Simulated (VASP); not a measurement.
# BaTiO3 (R3m) in VASP: further runs, part 2 of 2

VASP 6.6.1.

## 5. Single point, LDA (atom 1 (Ba) moved +0.600 Å towards its neighbour atom 2 (Ti) at 3.360 Å)

File INCAR:

```
  PREC = Accurate
  ENCUT = 600
  EDIFF = 1E-6
  ISMEAR = 0
  SIGMA = 0.05
  LREAL = False
  LASPH = True
  NELM = 120
  ALGO = Normal
  ISIF = 2
  LWAVE = False
  LCHARG = False
  NBANDS = 28
  GGA_COMPAT = False
```

File KPOINTS:

```
Automatic mesh
0
Gamma
  6 6 6
```

File POSCAR:

```
BaTiO3
1.0
    2.7879170987      1.6096046874      2.2805008918
   -2.7879170987      1.6096046874      2.2805008918
    0.0000000000     -3.2192093748      2.2805008918
Ba Ti O
1 1 3
Direct
   -0.0871777890     -0.0871777890     -0.0871777890
    0.5093382133      0.5093382133      0.5093382133
    0.4910325072      0.4910325072      0.9867745297
    0.4910325072      0.9867745297      0.4910325072
    0.9867745297      0.4910325072      0.4910325072
```

Potentials or basis: VASP PAW LDA potentials, release 64 (Ba_sv, Ti_sv, O).

Command:

```sh
$ cat potpaw_LDA.64/Ba_sv/POTCAR potpaw_LDA.64/Ti_sv/POTCAR potpaw_LDA.64/O/POTCAR > POTCAR
$ mpirun -np 1 vasp_std > vasp.out
```

OUTCAR:

```text
PREC = Accurate
   ENCUT = 600
   EDIFF = 1E-6
   ISMEAR = 0
   LREAL = False
   LASPH = True
   NELM = 120
   ISIF = 2

 ion  position               nearest neighbor table
   1  0.913  0.913  0.913-   3 2.37   4 2.37   5 2.37   2 2.76   4 2.84   5 2.84   4 2.84   5 2.84
                             3 2.84   3 2.84   3 3.24   4 3.24   5 3.24   2 3.25   2 3.25   2 3.25
   2  0.509  0.509  0.509-   3 1.89   4 1.89   5 1.89   3 2.06   4 2.06   5 2.06   1 2.76   1 3.25
                             1 3.25   1 3.25   1 3.69   1 3.69   1 3.69
   3  0.491  0.491  0.987-   2 1.89   2 2.06   1 2.37   1 2.84   1 2.84   1 3.24
   4  0.491  0.987  0.491-   2 1.89   2 2.06   1 2.37   1 2.84   1 2.84   1 3.24
   5  0.987  0.491  0.491-   2 1.89   2 2.06   1 2.37   1 2.84   1 2.84   1 3.24

  LATTYP: Found a trigonal (rhomboedric) cell.
 ALAT       =     3.9451227251
 COS(alpha) =     0.0012226822

  Lattice vectors:

 A1 = (   2.7879170987,   1.6096046874,   2.2805008918)
 A2 = (  -2.7879170987,   1.6096046874,   2.2805008918)
 A3 = (   0.0000000000,  -3.2192093748,   2.2805008918)

Analysis of symmetry for initial positions (statically):
=====================================================================
 Subroutine PRICEL returns:
 Original cell was already a primitive cell.

 Routine SETGRP: Setting up the symmetry group for a
 trigonal (rhombohedral) supercell.

 Subroutine GETGRP returns: Found  6 space group operations
 (whereof  6 operations were pure point group operations)
 out of a pool of 12 trial point group operations.

The static configuration has the point symmetry C_3v.

Analysis of symmetry for dynamics (positions and initial velocities):
=====================================================================
 Subroutine PRICEL returns:
 Original cell was already a primitive cell.

 Routine SETGRP: Setting up the symmetry group for a
 trigonal (rhombohedral) supercell.

 Subroutine GETGRP returns: Found  6 space group operations
 (whereof  6 operations were pure point group operations)
 out of a pool of 12 trial point group operations.

The dynamic configuration has the point symmetry C_3v.

 Subroutine INISYM returns: Found  6 space group operations
 (whereof  6 operations are pure point group operations),
 and found     1 'primitive' translations

----------------------------------------------------------------------------------------

                                     Primitive cell

  volume of cell :      61.4017

  direct lattice vectors                    reciprocal lattice vectors
     2.787917099  1.609604687  2.280500892     0.179345362  0.103545093  0.146166719
    -2.787917099  1.609604687  2.280500892    -0.179345362  0.103545093  0.146166719
     0.000000000 -3.219209375  2.280500892     0.000000000 -0.207090186  0.146166719

  length of vectors
     3.945122725  3.945122725  3.945122725     0.253477918  0.253477918  0.253477918

  position of ions in fractional coordinates (direct lattice)
     0.912822211  0.912822211  0.912822211
     0.509338213  0.509338213  0.509338213
     0.491032507  0.491032507  0.986774530
     0.491032507  0.986774530  0.491032507
     0.986774530  0.491032507  0.491032507

  ion indices of the primitive-cell ions
   primitive index   ion index
                 1           1
[... 32 lines left out ...]
            Coordinates               Weight
  0.000000  0.000000  0.000000      1.000000
  0.166667 -0.000000  0.000000      6.000000
  0.333333 -0.000000  0.000000      6.000000
  0.500000 -0.000000  0.000000      3.000000
  0.166667  0.166667  0.000000      6.000000
  0.333333  0.166667 -0.000000     12.000000
[... 16 lines left out ...]
  0.500000  0.500000  0.166667      6.000000
 -0.333333  0.500000  0.166667     12.000000
 [... further k-points ...]
   k-points           NKPTS =     32   k-points in BZ     NKDIM =     32   number of bands    NBANDS=     28
   number of dos      NEDOS =    301   number of ions     NIONS =      5
   total plane-waves  NPLWV =  32768
   dimension x,y,z NGX =    32 NGY =   32 NGZ =   32
   dimension x,y,z NGXF=    64 NGYF=   64 NGZF=   64
   ions per type =               1   1   3
   NGX,Y,Z   is equivalent  to a cutoff of  13.48, 13.48, 13.48 a.u.
   NGXF,Y,Z  is equivalent  to a cutoff of  26.97, 26.97, 26.97 a.u.
 SYSTEM =  unknown system
   PREC   = accura    normal or accurate (medium, high low for compatibility)
   ISTART =      0    job   : 0-new  1-cont  2-samecut
   ICHARG =      2    charge: 1-file 2-atom 10-const
   ISPIN  =      1    spin polarized calculation?
   LNONCOLLINEAR =      F non collinear calculations
   LSORBIT =      F    spin-orbit coupling
   LASPH  =      T    aspherical Exc in radial PAW
   ENCUT  =  600.0 eV  44.10 Ry    6.64 a.u.   7.88  7.88  7.88*2*pi/ulx,y,z
   NELM   =    120;   NELMIN=  2; NELMDL= -5     # of ELM steps
   EDIFF  = 0.1E-05   stopping-criterion for ELM
   LREAL  =      F    real-space projection
   EDIFFG = 0.1E-04   stopping-criterion for IOM
   NSW    =      0    number of steps for IOM
   IBRION =     -1    ionic relax: 0-MD 1-quasi-New 2-CG
   NFREE  =      0    steps in history (QN), initial steepest desc. (CG)
   ISIF   =      2    stress and relaxation
   ISYM   =      2    0-nonsym 1-usesym 2-fastsym
   POTIM  = 0.5000    time-step for ionic-motion
   TEBEG  =    0.0;   TEEND  =   0.0 temperature during run
   PSTRESS=    0.0 pullay stress
   NELECT =      40.0000    total number of electrons
   NUPDOWN=      -1.0000    fix difference up-down
   EMIN   =  10.00;   EMAX   =-10.00  energy-range for DOS
   EFERMI =   0.00;   METHOD = LEGACY
   ISMEAR =     0;   SIGMA  =   0.05  broadening in eV -4-tet -1-fermi 0-gaus
   EFERMI_NEDOS =   21; number of points for ismear=-14 and -15
   IALGO  =     38    algorithm
   IMIX   =      4    mixing-type and parameters
     AMIX     =   0.40;   BMIX     =  1.00
     AMIX_MAG =   1.60;   BMIX_MAG =  1.00
  volume/ion in A,a.u.               =      12.28        82.87
  Fermi-wavevector in a.u.,A,eV,Ry     =   1.419171  2.681844 27.402752  2.014045
  Thomas-Fermi vector in A             =   2.540219
   LORBIT       =      0    0 simple, 1 ext, 2 COOP (PROOUT), +10 PAW based schemes
   GGA     = CA    functional components
   LHFCALC =     F    Hartree Fock is set to
   AEXX    =    0.0000 exact exchange contribution
   IVDW    =     0    specifies the selected vdW correction
   LEPSILON=     F    determine dielectric tensor
   LRPA    =     F    only Hartree local field effects (RPA)
 non-spin polarized calculation
 Gauss-broadening in eV      SIGMA  =   0.05
  energy-cutoff  :      600.00
  volume of cell :       61.40
 maximum number of plane-waves:      2103
   NGX = 15   NGY = 15   NGZ = 15

 number of electron      40.0000012 magnetization

 Free energy of the ion-electron system (eV)
  ---------------------------------------------------
  ext. energy  EPLUGINS =         0.00000000
  ---------------------------------------------------
  free energy    TOTEN  =       -42.44232667 eV

  energy without entropy =      -42.44232667  energy(sigma->0) =      -42.44232667

 E-fermi :   3.8763     XC(G=0): -11.8707

 val. band max:        3.6700978390   @ k =   0.0000   0.0000   0.0000
 cond. band min:       5.4810483342   @ k =   0.0000   0.0000   0.0000
 fundamental gap:      1.8109504951
 Fermi energy:         3.8762902926

 k-point     1 :       0.0000    0.0000    0.0000
  band No.  band energies     occupation
      1     -51.9122      2.00000
      2     -28.6551      2.00000
      3     -28.5659      2.00000
      4     -28.5659      2.00000
      5     -20.7289      2.00000
      6     -12.9471      2.00000
[... 733 lines left out ...]
     27      12.1231      0.00000
     28      13.1463      0.00000

 [... further k-points ...]

------------------------ aborting loop because EDIFF is reached ----------------------------------------

  FORCE on cell =-STRESS in cart. coord.  units (eV):
  Direction    XX          YY          ZZ          XY          YZ          ZX
  --------------------------------------------------------------------------------------
  -------------------------------------------------------------------------------------
  Total        2.9006281      2.9006281     12.1780752      0.0000000     -0.0000000      0.0000000
  in kB       75.6871332     75.6871332    317.7668986      0.0000000     -0.0000000      0.0000000
  external PRESSURE =     156.3803883 kB  Pullay stress =       0.0000000 kB

 VOLUME and BASIS-vectors are now :
 -----------------------------------------------------------------------------
  energy-cutoff  :      600.00
  volume of cell :       61.40
      direct lattice vectors                 reciprocal lattice vectors
     2.787917099  1.609604687  2.280500892     0.179345362  0.103545093  0.146166719
    -2.787917099  1.609604687  2.280500892    -0.179345362  0.103545093  0.146166719
     0.000000000 -3.219209375  2.280500892     0.000000000 -0.207090186  0.146166719

 POSITION                                       TOTAL-FORCE (eV/Angst)
 -----------------------------------------------------------------------------------
      0.00000      0.00000      6.24508         0.000000      0.000000      7.333427
      0.00000      0.00000      3.48464         0.000000     -0.000000     -3.416641
      0.00000     -1.59590      4.48994         0.000000     -0.601420     -1.305595
     -1.38209      0.79795      4.48994        -0.520845      0.300710     -1.305595
      1.38209      0.79795      4.48994         0.520845      0.300710     -1.305595
 -----------------------------------------------------------------------------------
    total drift:                                0.000000      0.000001      0.000710

  FREE ENERGIE OF THE ION-ELECTRON SYSTEM (eV)
  ---------------------------------------------------
  free  energy   TOTEN  =       -42.4423266697 eV

  energy  without entropy=      -42.4423266697  energy(sigma->0) =      -42.44232667
```

OSZICAR:

```text
N       E                     dE             d eps       ncg     rms          rms(c)
DAV:   1     0.459840154894E+03    0.45984E+03   -0.22223E+04  1792   0.171E+03
DAV:   2    -0.736735214592E+00   -0.46058E+03   -0.43908E+03  2024   0.454E+02
DAV:   3    -0.503982810599E+02   -0.49662E+02   -0.49138E+02  2436   0.145E+02
DAV:   4    -0.529431702383E+02   -0.25449E+01   -0.25391E+01  2692   0.285E+01
DAV:   5    -0.530123756290E+02   -0.69205E-01   -0.69190E-01  2380   0.398E+00    0.257E+01
DAV:   6    -0.429215593674E+02    0.10091E+02   -0.57049E+01  2592   0.729E+01    0.123E+01
DAV:   7    -0.426934762362E+02    0.22808E+00   -0.11871E+01  2380   0.269E+01    0.855E+00
DAV:   8    -0.424456187878E+02    0.24786E+00   -0.12209E+00  2212   0.113E+01    0.316E+00
DAV:   9    -0.424611259671E+02   -0.15507E-01   -0.21412E-01  2372   0.294E+00    0.125E+00
DAV:  10    -0.424446733855E+02    0.16453E-01   -0.15290E-01  2116   0.429E+00    0.349E-01
DAV:  11    -0.424423072820E+02    0.23661E-02   -0.10731E-02  2152   0.119E+00    0.659E-02
DAV:  12    -0.424423433379E+02   -0.36056E-04   -0.48245E-04  2548   0.163E-01    0.328E-02
DAV:  13    -0.424423329293E+02    0.10409E-04   -0.18430E-04  2520   0.137E-01    0.315E-02
DAV:  14    -0.424423284507E+02    0.44786E-05   -0.51258E-05  2256   0.670E-02    0.918E-03
DAV:  15    -0.424423267911E+02    0.16596E-05   -0.11565E-05  2084   0.340E-02    0.409E-03
DAV:  16    -0.424423266697E+02    0.12140E-06   -0.74970E-07  1216   0.808E-03
   1 F= -.42442327E+02 E0= -.42442327E+02  d E =-.735740E-11
```

Run time: 43 s. Hardware: 1 thread of Intel Xeon 8481C, shared host; peak memory 0.2 GiB.

Results:

* Free energy: -42.4423 eV
* Pressure: 15.6 GPa
* Largest force: 7.333 eV/Å
* Band gap on the k mesh: 1.81 eV

Forces in eV/Å, atoms in the order of the input:
```
Ba   0.000  0.000  7.333
Ti   0.000  0.000 -3.417
O    0.000 -0.601 -1.306
O   -0.521  0.301 -1.306
O    0.521  0.301 -1.306
```

Levels at points of the mesh, in eV from the valence-band top:
```csv
k point,band 16,band 17,band 18,band 19,band 20,band 21,band 22,band 23,band 24,band 25
"(0.00, 0.00, 0.00)",-1.59,-1.19,-0.42,-0.42,0.00,1.81,2.07,2.07,4.45,4.45
"(0.50, 0.00, 0.00)",-2.16,-1.33,-1.02,-0.86,-0.76,2.08,3.62,3.82,4.43,6.41
"(0.50, 0.50, 0.00)",-2.32,-1.81,-1.03,-0.51,-0.05,3.64,3.83,4.26,5.28,7.93
"(0.50, 0.50, 0.50)",-2.18,-1.68,-0.32,-0.32,-0.01,3.96,4.51,4.51,7.30,7.47
```

Caveat: the cell differs from its parent crystal (atom 1 (Ba) moved +0.600 Å towards its neighbour atom 2 (Ti) at 3.360 Å); the stress differs along the axes, from 8 to 32 GPa; spin-orbit coupling is left out, which moves the levels of the heavy elements; forces of over 1 eV/Å act on the atoms, so gaps and moduli don't describe the material at rest.

## 6. Single point, LDA (atom 1 (Ba) moved +0.525 Å towards its neighbour atom 2 (Ti) at 3.360 Å)

File INCAR:

```
  ALGO = Normal
  EDIFF = 1E-6
  ENCUT = 600
  GGA = CA
  GGA_COMPAT = F
  ISIF = 2
  ISMEAR = 0
  LASPH = T
  LCHARG = T
  LELF = T
  LREAL = F
  LVHAR = T
  LWAVE = F
  NBANDS = 28
  NELM = 120
  PREC = Accurate
  SIGMA = 0.05
```

File KPOINTS:

```
k-points
0
Gamma
  6 6 6
```

Edit POSCAR of step 5 so:

```diff
@@ -8,3 +8,3 @@
 Direct
-   -0.0871777890     -0.0871777890     -0.0871777890
+   -0.0762152850     -0.0762152850     -0.0762152850
     0.5093382133      0.5093382133      0.5093382133
```

Potentials or basis: VASP PAW LDA potentials, release 64 (Ba_sv, Ti_sv, O).

Command:

```sh
$ cat potpaw_LDA.64/Ba_sv/POTCAR potpaw_LDA.64/Ti_sv/POTCAR potpaw_LDA.64/O/POTCAR > POTCAR
$ mpirun -np 1 vasp_std > vasp.out
```

Run time: 36 s. Hardware: 1 thread of Intel Xeon 8481C, shared host; peak memory 0.2 GiB.

The run converged. Its results:

```yaml
Free_energy: -42.9318 eV
Pressure: 12.0 GPa
Largest_force: 5.765 eV/Å
Band_gap_on_the_k_mesh: 1.88 eV (least direct gap 1.97 eV)
```

Forces on the atoms (eV/Å):
```
Ba   0.000  0.000  5.765
Ti   0.000  0.000 -2.804
O    0.000 -0.370 -0.987
O   -0.320  0.185 -0.987
O    0.320  0.185 -0.987
```

Stress tensor (GPa, compression positive):
```
 5.81  0.00  0.00
 0.00  5.81  0.00
 0.00  0.00 24.52
```

Levels at points of the mesh, in eV from the valence-band top:
| k point | band 18 | band 19 | band 20 | band 21 | band 22 | band 23 |
| --- | --- | --- | --- | --- | --- | --- |
| (0.00, 0.00, 0.00) | -0.37 | -0.37 | -0.08 | 1.88 | 2.07 | 2.07 |
| (0.50, 0.00, 0.00) | -1.11 | -0.85 | -0.82 | 2.14 | 3.68 | 3.84 |
| (0.50, 0.50, 0.00) | -0.99 | -0.62 | -0.07 | 3.72 | 3.85 | 4.26 |
| (0.50, 0.50, 0.50) | -0.25 | -0.25 | 0.00 | 4.08 | 4.52 | 4.52 |

Caveat: the cell differs from its parent crystal (atom 1 (Ba) moved +0.525 Å towards its neighbour atom 2 (Ti) at 3.360 Å); the stress differs along the axes, from 6 to 25 GPa; spin-orbit coupling is left out, which moves the levels of the heavy elements; forces of over 1 eV/Å act on the atoms, so gaps and moduli don't describe the material at rest.

## 7. Overview

| cell | gap on the mesh (eV) | pressure (GPa) | largest force (eV/Å) |
| --- | --- | --- | --- |
| as given, atomic positions A | 2.12 | 11.5 | 5.13 |
| as given, atomic positions B | 2.12 | 6.5 | 2.87 |
| as given, atomic positions C | 2.06 | 5.0 | 2.48 |
| as given, atomic positions D | 1.81 | 15.6 | 7.33 |
| as given, atomic positions E | 1.88 | 12.0 | 5.76 |

Alike in all rows: task single point; level LDA; potentials or basis VASP PAW LDA potentials, release 64 (Ba_sv, Ti_sv, O); no spin polarisation; k mesh 6 × 6 × 6; cutoff (eV) 600; smearing gaussian 0.05 eV.

Caveats: spin-orbit coupling is left out, which moves the levels of the heavy elements; forces of over 1 eV/Å act on the atoms, so gaps and moduli don't describe the material at rest; the stress differs along the axes, from 7 to 20 GPa (at least some runs); the stress differs along the axes, from 4 to 11 GPa (at least some runs); the stress differs along the axes, from 3 to 9 GPa (at least some runs); the stress differs along the axes, from 8 to 32 GPa (at least some runs); the stress differs along the axes, from 6 to 25 GPa (at least some runs).

Total energies depend on the potentials used, so only differences within one code and one set of settings carry meaning.
